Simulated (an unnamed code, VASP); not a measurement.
## Sn: VASP beside the unnamed code

```xyz
1
Lattice="-1.9515 1.9515 1.9231 1.9515 -1.9515 1.9231 1.9515 1.9515 -1.9231" Properties=species:S:1:pos:R:3 pbc="T T T"
Sn    0.0000    0.0000    0.0000
```

Change from the starting cell: strain +0.030 along x and y, +0.015 along z, atoms carried along.

Alike in both runs: task single point; functional r2SCAN; k mesh 18 × 18 × 18; occupations gaussian, width 0.15 eV; no spin polarisation.

```csv
,VASP,unnamed code
version,VASP 6.6.1,unnamed code
potentials or method,"VASP PAW PBE potentials, release 64 (Sn_d)","scalar-relativistic, plane waves, PAW"
plane-wave cutoff (eV),520,500
valence electrons in the cell,14,14
```

```tsv
	VASP	unnamed code	unnamed code less VASP
gap on the k mesh at the Fermi level (eV)	none	none	-
pressure (GPa)	-3.5	-3.5	+0.03
traceless stress, the component that is largest in VASP (GPa)	-0.32	-0.33	-0.002
```

VASP's potentials were made for PBE, not for r2SCAN. A gap of «none» marks a metal or a gap that the smearing closes. The functional is the same, so the differences come from potentials, cutoffs and numerics.

Run times:

|  | VASP | unnamed code |
| --- | --- | --- |
| wall time | not given | 26 s |
| run on | 1 core | 1 thread |
| processor | Intel Xeon Platinum 8375C (Ice Lake) | AMD EPYC (Zen 3) |
| launch command | `mpirun -np 1 vasp_std > vasp.out` | `dft run input.yaml --threads 1 --pin off --max-ram 2560MiB --backend cpu --events-out ev --progress --plain --runs-dir out` |

Each run was timed once on a shared host, so it is rough. A run may also have computed things that aren't shown. The unnamed code was a development build.
